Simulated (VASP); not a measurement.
# AlSi2Cl in VASP: a series of runs

Runs on AlSi2Cl. Level: PBE. Tasks: single point.

Everything below comes from runs of VASP 6.6.1. Logs are shortened: lines on timing, memory, paths and dates and some standing lists are left out, and cuts for length are marked.

## (1) The cell of the first run

It takes space group P-6m2 (No. 187, hexagonal). Conventional cell: a = 3.853 Å, b = 3.853 Å, c = 5.056 Å, α = 90.00°, β = 90.00°, γ = 120.00°. Within 3.4 Å of Al (site symmetry -6m2) lie 6 Si at 2.55 Å and 6 Cl at 3.37 Å. Within 3.3 Å of Si (site symmetry 3m) lie 2 Si at 2.50 to 2.56 Å and 3 Al at 2.55 Å and 3 Cl at 2.57 Å. Within 3.4 Å of Cl (site symmetry -6m2) lie 6 Si at 2.57 Å and 6 Al at 3.37 Å.

## (2) Single point, PBE (volume scaled by 1.04)

The input, INCAR:

```
SYSTEM = AlSi2Cl
ALGO = Normal
EDIFF = 1E-6
ENCUT = 520
GGA = PE
ISIF = 2
ISMEAR = -1
LASPH = .True.
LCHARG = .False.
LREAL = .False.
LWAVE = .False.
NBANDS = 17
NELM = 100
PREC = Accurate
SIGMA = 0.05
```

The input, KPOINTS:

```
k-points
0
Gamma
  8 8 6
  0 0 0
```

The input, POSCAR:

```
AlSi2Cl
1.0
    3.8528636140      0.0000000000      0.0000000000
   -1.9264318070      3.3366777628      0.0000000000
    0.0000000000      0.0000000000      5.0555257712
Al Si Cl
1 2 1
Direct
    0.6666666700      0.3333333300      0.5000000000
    0.0000000000      0.0000000000      0.7468175900
    0.0000000000      0.0000000000      0.2531824100
    0.3333333300      0.6666666700      0.0000000000
```

Potentials or basis: VASP PAW PBE potentials, release 64 (Al, Si, Cl).

On the command line:

```console
> cat potpaw_PBE.64/Al/POTCAR potpaw_PBE.64/Si/POTCAR potpaw_PBE.64/Cl/POTCAR > POTCAR
> mpirun -np 1 vasp_std > vasp.out
```

OUTCAR:

```text
SYSTEM = AlSi2Cl
   EDIFF = 1E-6
   ENCUT = 520
   GGA = PE
   ISIF = 2
   ISMEAR = -1
   LASPH = .True.
   LREAL = .False.
   NELM = 100
   PREC = Accurate

 ion  position               nearest neighbor table
   1  0.667  0.333  0.500-   2 2.55   3 2.55   2 2.55   3 2.55   2 2.55   3 2.55
   2  0.000  0.000  0.747-   3 2.50   1 2.55   1 2.55   1 2.55   3 2.56   4 2.57   4 2.57   4 2.57

   3  0.000  0.000  0.253-   2 2.50   1 2.55   1 2.55   1 2.55   2 2.56   4 2.57   4 2.57   4 2.57

   4  0.333  0.667  0.000-   2 2.57   3 2.57   2 2.57   3 2.57   2 2.57   3 2.57

  LATTYP: Found a hexagonal cell.
 ALAT       =     3.8528636140
 C/A-ratio  =     1.3121476070

  Lattice vectors:

 A1 = (   3.8528636140,   0.0000000000,   0.0000000000)
 A2 = (  -1.9264318070,   3.3366777628,   0.0000000000)
 A3 = (   0.0000000000,   0.0000000000,   5.0555257712)

Analysis of symmetry for initial positions (statically):
=====================================================================
 Subroutine PRICEL returns:
 Original cell was already a primitive cell.

 Routine SETGRP: Setting up the symmetry group for a
 hexagonal supercell.

 Subroutine GETGRP returns: Found 12 space group operations
 (whereof 12 operations were pure point group operations)
 out of a pool of 24 trial point group operations.

The static configuration has the point symmetry D_3h.

Analysis of symmetry for dynamics (positions and initial velocities):
=====================================================================
 Subroutine PRICEL returns:
 Original cell was already a primitive cell.

 Routine SETGRP: Setting up the symmetry group for a
 hexagonal supercell.

 Subroutine GETGRP returns: Found 12 space group operations
 (whereof 12 operations were pure point group operations)
 out of a pool of 24 trial point group operations.

The dynamic configuration has the point symmetry D_3h.

 Subroutine INISYM returns: Found 12 space group operations
 (whereof 12 operations are pure point group operations),
 and found     1 'primitive' translations

----------------------------------------------------------------------------------------

                                     Primitive cell

  volume of cell :      64.9926

  direct lattice vectors                    reciprocal lattice vectors
     3.852863614  0.000000000  0.000000000     0.259547210  0.149849652  0.000000000
    -1.926431807  3.336677763  0.000000000     0.000000000  0.299699303  0.000000000
     0.000000000  0.000000000  5.055525771     0.000000000  0.000000000  0.197803363

  length of vectors
     3.852863614  3.852863610  5.055525771     0.299699303  0.299699303  0.197803363

  position of ions in fractional coordinates (direct lattice)
     0.666666670  0.333333330  0.500000000
     0.000000000  0.000000000  0.746817590
     0.000000000  0.000000000  0.253182410
     0.333333330  0.666666670  0.000000000

  ion indices of the primitive-cell ions
   primitive index   ion index
                 1           1
                 2           2
                 3           3
                 4           4

----------------------------------------------------------------------------------------

 KPOINTS: k-points

Automatic generation of k-mesh.
 Grid dimensions read from file:
 generate k-points for:    8    8    6

 Generating k-lattice:

  Cartesian coordinates                     Fractional coordinates (reciprocal lattice)
     0.032443401  0.018731206  0.000000000     0.125000000  0.000000000  0.000000000
     0.000000000  0.037462413  0.000000000     0.000000000  0.125000000  0.000000000
     0.000000000  0.000000000  0.032967227     0.000000000  0.000000000  0.166666667

  Length of vectors
     0.037462413  0.037462413  0.032967227

  Shift w.r.t. Gamma in fractional coordinates (k-lattice)
     0.000000000  0.000000000  0.000000000

 Subroutine IBZKPT returns following result:
 ===========================================

 Found     40 irreducible k-points:

 Following reciprocal coordinates:
            Coordinates               Weight
  0.000000  0.000000  0.000000      1.000000
  0.125000 -0.000000  0.000000      6.000000
  0.250000 -0.000000  0.000000      6.000000
  0.375000 -0.000000  0.000000      6.000000
  0.500000 -0.000000  0.000000      3.000000
  0.125000  0.125000  0.000000      6.000000
[... 16 lines left out ...]
  0.250000 -0.000000  0.333333     12.000000
  0.375000 -0.000000  0.333333     12.000000
 [... further k-points ...]
   k-points           NKPTS =     40   k-points in BZ     NKDIM =     40   number of bands    NBANDS=     17
   number of dos      NEDOS =    301   number of ions     NIONS =      4
   total plane-waves  NPLWV =  36000
   dimension x,y,z NGX =    30 NGY =   30 NGZ =   40
   dimension x,y,z NGXF=    60 NGYF=   60 NGZF=   80
   ions per type =               1   2   1
   NGX,Y,Z   is equivalent  to a cutoff of  12.94, 12.94, 13.15 a.u.
[... 105 lines left out ...]
      2      -2.6658      2.00000
      3       0.9051      2.00000
      4       1.0664      2.00000
      5       1.6159      2.00000
      6       3.2557      2.00000
[... 9 lines left out ...]
     16      16.2816      0.00000
     17      17.7787      0.00000

 k-point     5 :       0.5000   -0.0000    0.0000
  band No.  band energies     occupation
      1      -9.3527      2.00000
      2      -2.8505      2.00000
      3       1.3865      2.00000
      4       1.3936      2.00000
      5       1.5113      2.00000
      6       2.5712      2.00000
[... 9 lines left out ...]
     16      17.0474      0.00000
     17      17.5460      0.00000

 k-point     6 :       0.1250    0.1250    0.0000
  band No.  band energies     occupation
      1      -9.7564      2.00000
      2      -2.2720      2.00000
      3       0.0425      2.00000
      4       1.1941      2.00000
      5       1.8102      2.00000
      6       5.3765      2.00000
[... 9 lines left out ...]
     16      14.7317      0.00000
     17      14.9576      0.00000

 k-point     7 :       0.2500    0.1250    0.0000
  band No.  band energies     occupation
      1      -9.5313      2.00000
      2      -2.5054      2.00000
      3       0.6469      2.00000
      4       0.9656      2.00000
      5       1.3598      2.00000
      6       4.3142      2.00000
[... 9 lines left out ...]
     16      15.5522      0.00000
     17      17.0359      0.00000

 k-point     8 :       0.3750    0.1250    0.0000
  band No.  band energies     occupation
      1      -9.3553      2.00000
      2      -2.7630      2.00000
      3       0.7337      2.00000
      4       1.3311      2.00000
      5       1.5874      2.00000
      6       3.3317      2.00000
[... 9 lines left out ...]
     16      16.0818      0.00000
     17      17.7390      0.00000
[... 203 lines left out ...]
      1      -9.3512      2.00000
      2      -2.5401      2.00000
      3       0.2865      2.00000
      4       0.5032      2.00000
      5       1.9376      2.00000
      6       3.8601      2.00000
[... 9 lines left out ...]
     16      15.7210      0.00000
     17      16.3223      0.00000

 k-point    20 :       0.3750    0.2500    0.1667
  band No.  band energies     occupation
      1      -9.2769      2.00000
      2      -2.5908      2.00000
      3       0.1126      2.00000
      4       0.8992      2.00000
      5       1.5894      2.00000
      6       3.6652      2.00000
[... 9 lines left out ...]
     16      16.1062      0.00000
     17      16.3356      0.00000

 k-point    21 :       0.0000    0.0000    0.3333
  band No.  band energies     occupation
      1      -9.9267      2.00000
      2      -3.1174      2.00000
      3       1.0330      2.00000
      4       2.4306      2.00000
      5       2.4306      2.00000
      6       3.6448      2.00000
[... 9 lines left out ...]
     16      14.4984      0.00000
     17      15.9061      0.00000

 k-point    22 :       0.1250   -0.0000    0.3333
  band No.  band energies     occupation
      1      -9.8501      2.00000
      2      -2.9562      2.00000
      3       0.3715      2.00000
      4       2.2905      2.00000
      5       2.5394      2.00000
      6       4.0590      2.00000
[... 9 lines left out ...]
     16      14.3106      0.00000
     17      15.4306      0.00000

 k-point    23 :       0.2500   -0.0000    0.3333
  band No.  band energies     occupation
      1      -9.6522      2.00000
      2      -2.5273      2.00000
      3      -0.6396      2.00000
      4       1.9914      2.00000
      5       2.5257      2.00000
      6       3.9491      2.00000
[... 9 lines left out ...]
     16      15.2091      0.00000
     17      15.2208      0.00000

 k-point    24 :       0.3750   -0.0000    0.3333
  band No.  band energies     occupation
      1      -9.4325      2.00000
      2      -2.2358      2.00000
      3      -0.9814      2.00000
      4       1.6676      2.00000
      5       1.7328      2.00000
      6       3.5992      2.00000
[... 9 lines left out ...]
     16      15.5995      0.00000
     17      16.3781      0.00000

 [... further k-points ...]
[... 5 lines left out ...]
  --------------------------------------------------------------------------------------
  -------------------------------------------------------------------------------------
  Total        7.8503001      7.8503000      4.1897285      0.0000000      0.0000000      0.0000000
  in kB      193.5230088    193.5230083    103.2838056      0.0000000      0.0000000      0.0000000
  external PRESSURE =     163.4432742 kB  Pullay stress =       0.0000000 kB

 VOLUME and BASIS-vectors are now :
 -----------------------------------------------------------------------------
  energy-cutoff  :      520.00
  volume of cell :       64.99
      direct lattice vectors                 reciprocal lattice vectors
     3.852863614  0.000000000  0.000000000     0.259547210  0.149849652  0.000000000
    -1.926431807  3.336677763  0.000000000     0.000000000  0.299699303  0.000000000
     0.000000000  0.000000000  5.055525771     0.000000000  0.000000000  0.197803363

 POSITION                                       TOTAL-FORCE (eV/Angst)
 -----------------------------------------------------------------------------------
      1.92643      1.11223      2.52776         0.000000     -0.000000      0.000000
      0.00000      0.00000      3.77556         0.000000      0.000000     -0.907986
      0.00000      0.00000      1.27997         0.000000      0.000000      0.907986
     -0.00000      2.22445      0.00000        -0.000000     -0.000000      0.000000
 -----------------------------------------------------------------------------------
    total drift:                                0.000019     -0.000011     -0.000000

  FREE ENERGIE OF THE ION-ELECTRON SYSTEM (eV)
  ---------------------------------------------------
  free  energy   TOTEN  =       -14.2121812306 eV

  energy  without entropy=      -14.2016756434  energy(sigma->0) =      -14.20692844
```

Run time: 21 s. Hardware: 1 thread of Intel Xeon 6975P-C (Granite Rapids), shared host; peak memory 0.19 GiB.

What came out:

- Free energy: -14.2122 eV
- Pressure: 16.3 GPa
- Largest force: 0.908 eV/Å
- Band gap on the k mesh: zero (band 9 reaches 8.17 eV, above the bottom of band 10 at 7.44 eV)

Forces in eV/Å, atoms in the order of the input:
```
Al   0.000  0.000  0.000
Si   0.000  0.000 -0.908
Si   0.000  0.000  0.908
Cl   0.000  0.000  0.000
```

Stress tensor (GPa, compression positive):
```
19.35  0.00  0.00
 0.00 19.35  0.00
 0.00  0.00 10.33
```

Levels at points of the mesh, in eV from the Fermi level:
```
           k point  band 6  band 7  band 8  band 9  band 10  band 11  band 12  band 13
(0.00, 0.00, 0.00)   -3.64   -0.82   -0.59   -0.59     2.24     3.19     3.19     4.91
(0.50, 0.00, 0.00)   -5.22   -4.17   -1.04   -0.34     0.78     1.53     2.21     5.33
(0.00, 0.00, 0.50)   -4.45   -0.09   -0.09   -0.01     1.31     1.31     3.02     3.37
(0.50, 0.00, 0.50)   -3.22   -3.09   -1.72    0.07     2.08     2.30     2.88     3.68
```

## (3) Single point, PBE (volume scaled by 1.06)

The input, INCAR:

```
SYSTEM = AlSi2Cl
PREC = Accurate
ENCUT = 520
EDIFF = 1E-7
ISMEAR = -1
SIGMA = 0.05
LREAL = .FALSE.
LASPH = .TRUE.
NELM = 80
ALGO = Normal
ISIF = 2
LWAVE = .FALSE.
LCHARG = .FALSE.
GGA = PE
NBANDS = 17
```

The input, KPOINTS:

```
Automatic mesh
0
G
  8 8 6
  0 0 0
```

The input, POSCAR:

```
AlSi2Cl
1.0
    3.8774048083      0.0000000000      0.0000000000
   -1.9387024041      3.3579310604      0.0000000000
    0.0000000000      0.0000000000      5.0877274405
Al Si Cl
1 2 1
Direct
    0.6666666700      0.3333333300      0.5000000000
    0.0000000000      0.0000000000      0.7468175900
    0.0000000000      0.0000000000      0.2531824100
    0.3333333300      0.6666666700      0.0000000000
```

Potentials or basis: VASP PAW PBE potentials, release 64 (Al, Si, Cl).

On the command line:

```console
> cat potpaw_PBE.64/Al/POTCAR potpaw_PBE.64/Si/POTCAR potpaw_PBE.64/Cl/POTCAR > POTCAR
> mpirun -np 1 vasp_std > vasp.out
```

Wall time 22 s (1 thread of Intel Xeon 6975P-C (Granite Rapids), shared host); peak memory 0.19 GiB.

It converged, with:

| Property | Result |
| --- | --- |
| Free energy | -14.3314 eV |
| Pressure | 14.2 GPa |
| Largest force | 0.923 eV/Å |
| Band gap on the k mesh | zero (band 9 reaches 7.92 eV, above the bottom of band 10 at 7.23 eV) |

Forces on the atoms (eV/Å):
```
Al   0.000  0.000  0.000
Si   0.000  0.000 -0.923
Si   0.000  0.000  0.923
Cl   0.000  0.000  0.000
```

Stress tensor (GPa, compression positive):
```
17.20  0.00  0.00
 0.00 17.20  0.00
 0.00  0.00  8.14
```

Levels at points of the mesh, in eV from the Fermi level:
| k point | band 7 | band 8 | band 9 | band 10 | band 11 | band 12 |
| --- | --- | --- | --- | --- | --- | --- |
| (0.00, 0.00, 0.00) | -0.87 | -0.56 | -0.56 | 2.19 | 3.15 | 3.15 |
| (0.50, 0.00, 0.00) | -4.15 | -1.00 | -0.33 | 0.75 | 1.54 | 2.20 |
| (0.00, 0.00, 0.50) | -0.07 | -0.07 | 0.03 | 1.34 | 1.34 | 2.91 |
| (0.50, 0.00, 0.50) | -3.06 | -1.68 | 0.04 | 2.04 | 2.30 | 2.88 |

## (4) Single point, PBE (atoms moved at random)

The input, INCAR:

```
PREC     = Accurate       # precision mode
ENCUT    = 520            # plane-wave cutoff, eV
EDIFF    = 1E-7           # SCF threshold, eV
ISMEAR   = -1             # smearing method
SIGMA    = 0.05           # smearing width, eV
LREAL    = F              # projectors in reciprocal space
LASPH    = T              # aspherical terms in the spheres
NELM     = 60             # most SCF steps
ALGO     = Normal         # electronic algorithm
ISIF     = 2              # what is computed and relaxed
LWAVE    = F              # write WAVECAR
LCHARG   = T              # write CHGCAR
GGA      = PE             # functional
LELF     = T              # ELF
LVHAR    = T            
NBANDS   = 17             # bands
```

The input, KPOINTS:

```
regular mesh
0
Gamma
  8 8 6
```

The input, POSCAR:

```
AlSi2Cl
1.0
    3.8028207600      0.0000000000      0.0000000000
   -1.9014103800      3.2933393800      0.0000000000
    0.0000000000      0.0000000000      4.9898621600
Al Si Cl
1 2 1
Direct
    0.6615410000      0.3291660000      0.5064190000
    0.0008800000     -0.0036760000      0.7506930000
   -0.0070320000     -0.0030650000      0.2505990000
    0.3373270000      0.6838880000     -0.0013640000
```

On the command line:

```console
> cat potpaw_PBE.64/Al/POTCAR potpaw_PBE.64/Si/POTCAR potpaw_PBE.64/Cl/POTCAR > POTCAR
> mpirun -np 1 vasp_std > vasp.out
```

Wall time 72 s (1 thread of Intel Xeon 6975P-C (Granite Rapids), shared host); peak memory 0.32 GiB.

Results (log left out):

| Item | Value |
| --- | --- |
| Free energy | -13.8760 eV |
| Pressure | 21.3 GPa |
| Largest force | 1.204 eV/Å |
| Band gap on the k mesh | zero (band 9 reaches 8.68 eV, above the bottom of band 10 at 7.81 eV) |

Forces in eV/Å, atoms in the order of the input:
```
Al   0.057  0.116 -0.213
Si  -0.093  0.021 -1.117
Si   0.015  0.016  1.203
Cl   0.022 -0.153  0.127
```

Stress tensor (GPa, compression positive):
```
25.42  0.02 -0.51
 0.02 23.42  0.00
-0.51  0.00 15.10
```

Levels at points of the mesh, in eV from the Fermi level:
```tsv
k point	band 5	band 6	band 7	band 8	band 9	band 10	band 11	band 12	band 13	band 14
(0.00, 0.00, 0.00)	-5.50	-3.77	-0.72	-0.70	-0.46	2.42	3.16	3.41	4.87	5.08
(0.50, 0.00, 0.00)	-6.46	-5.30	-4.25	-1.14	-0.20	0.87	1.56	2.31	5.48	7.68
(0.00, 0.50, 0.00)	-6.56	-5.22	-4.02	-1.34	-0.25	0.78	1.46	2.38	5.31	7.79
(0.50, 0.50, 0.00)	-6.45	-5.32	-4.30	-1.08	-0.23	0.92	1.56	2.28	5.54	7.66
(0.00, 0.00, 0.50)	-5.42	-4.55	-0.21	-0.03	0.03	1.01	1.40	3.26	3.40	3.42
(0.50, 0.00, 0.50)	-6.36	-3.23	-3.11	-1.70	0.14	2.20	2.29	2.94	3.83	6.44
(0.00, 0.50, 0.50)	-6.53	-3.38	-3.31	-1.75	0.18	2.11	2.38	3.01	3.90	6.77
(0.50, 0.50, 0.50)	-6.33	-3.15	-3.07	-1.71	0.12	2.16	2.34	2.92	3.79	6.36
```

Caveat: the cell differs from its parent crystal (atoms moved at random); forces of over 1 eV/Å act on the atoms, so gaps and moduli don't describe the material at rest.

## (5) The runs side by side

| cell | gap on the mesh (eV) | pressure (GPa) | largest force (eV/Å) |
| --- | --- | --- | --- |
| a = 3.853, b = 3.853, c = 5.056 Å, angles 90.0, 90.0, 120.0°, 4 atoms | none | 16.3 | 0.91 |
| a = 3.877, b = 3.877, c = 5.088 Å, angles 90.0, 90.0, 120.0°, 4 atoms | none | 14.2 | 0.92 |
| a = 3.803, b = 3.803, c = 4.990 Å, angles 90.0, 90.0, 120.0°, 4 atoms | none | 21.3 | 1.20 |

Alike in all rows: task single point; level PBE; potentials or basis VASP PAW PBE potentials, release 64 (Al, Si, Cl); no spin polarisation; k mesh 8 × 8 × 6; cutoff (eV) 520; smearing fermi-dirac 0.05 eV.

Caveats: forces of over 1 eV/Å act on the atoms, so gaps and moduli don't describe the material at rest (some runs).

Absolute energies hang on the potentials; compare differences alone.
